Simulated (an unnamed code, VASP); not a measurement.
## One calculation of SnO, two programs

Contents of INCAR:

```
PREC = Accurate
ENCUT = 520
EDIFF = 1E-6
ISMEAR = 0
SIGMA = 0.05
LREAL = F
LASPH = T
NELM = 60
ALGO = Normal
ISIF = 2
LWAVE = F
LCHARG = T
GGA = PE
IVDW = 12
LELF = T
LVHAR = T
NBANDS = 28
```

File KPOINTS:

```
regular mesh
0
Gamma
  10 6 8
```

POSCAR

```
SnO
1.0
    2.9584905358      0.0000000000      0.0000000000
    0.0000000000      5.7097244949      0.0000000000
    0.0000000000      0.0000000000      3.9040582758
Sn O
2 2
Direct
    0.0000000000      0.2345104856      0.5269946555
    0.5000000000      0.7654895144      0.0269946555
    0.0000000000      0.8836051479      0.7230063445
    0.5000000000      0.1163948521      0.2230063445
```

Input for the unnamed code:

```yaml
crystal:
  lattice:
    - [2.9584905358, 0.0, 0.0]
    - [0.0, 5.7097244949, 0.0]
    - [0.0, 0.0, 3.9040582758]
  atoms:
    - { symbol: Sn, position: [0.0, 0.2345104856, 0.5269946555] }
    - { symbol: Sn, position: [0.5, 0.7654895144, 0.0269946555] }
    - { symbol: O, position: [0.0, 0.8836051479, 0.7230063445] }
    - { symbol: O, position: [0.5, 0.1163948521, 0.2230063445] }
basis:
  ecutwfc: 520.0
kpoints:
  mp_grid: { grid: [10, 6, 8] }
hamiltonian:
  xc: pbe
  dispersion: d3bj
scf:
  occupations: { method: gaussian, width: 0.05 }
output:
  forces: true
  stress: true
  eigenvalues: true
```

Change from the starting cell: volume 16.487 Å^3 an atom, stretch along a over the lengths across it, relative to the relaxed cell 0.8857.

Alike in both runs: task single point; functional PBE; dispersion D3(BJ); k mesh 10 × 6 × 8; occupations gaussian, width 0.05 eV; no spin polarisation.

|  | VASP | unnamed code |
| --- | --- | --- |
| version | VASP 6.6.1 | unnamed code |
| potentials or method | VASP PAW PBE potentials, release 64 (Sn_d, O) | scalar-relativistic, plane waves, PAW |
| plane-wave cutoff (eV) | 520 | 520 |
| valence electrons in the cell | 40 | 40 |

```tsv
	VASP	unnamed code	unnamed code less VASP
gap on the k mesh at the Fermi level (eV)	1.18	1.20	+0.013
least direct gap on the mesh (eV)	1.29	1.30	+0.015
pressure (GPa)	18.0	17.7	-0.35
traceless stress, the component that is largest in VASP (GPa)	13.98	13.93	-0.059
rms of the force components (eV/Å)	1.142	1.092	-0.0496
```

Atom by atom the forces differ by 0.050 eV/Å (rms over components).

How long it took:

- unnamed code: 9.8 s of wall time on 1 thread of an Intel Xeon 6975P-C (Granite Rapids), started by `dft run input.yaml --threads 1 --pin off --max-ram 2048MiB --backend cpu --events-out ev --progress --plain --runs-dir out`.

Each time is that of a single run on a host shared with other jobs, which can slow it. A run may also have computed things that aren't shown. The unnamed code was a development build.
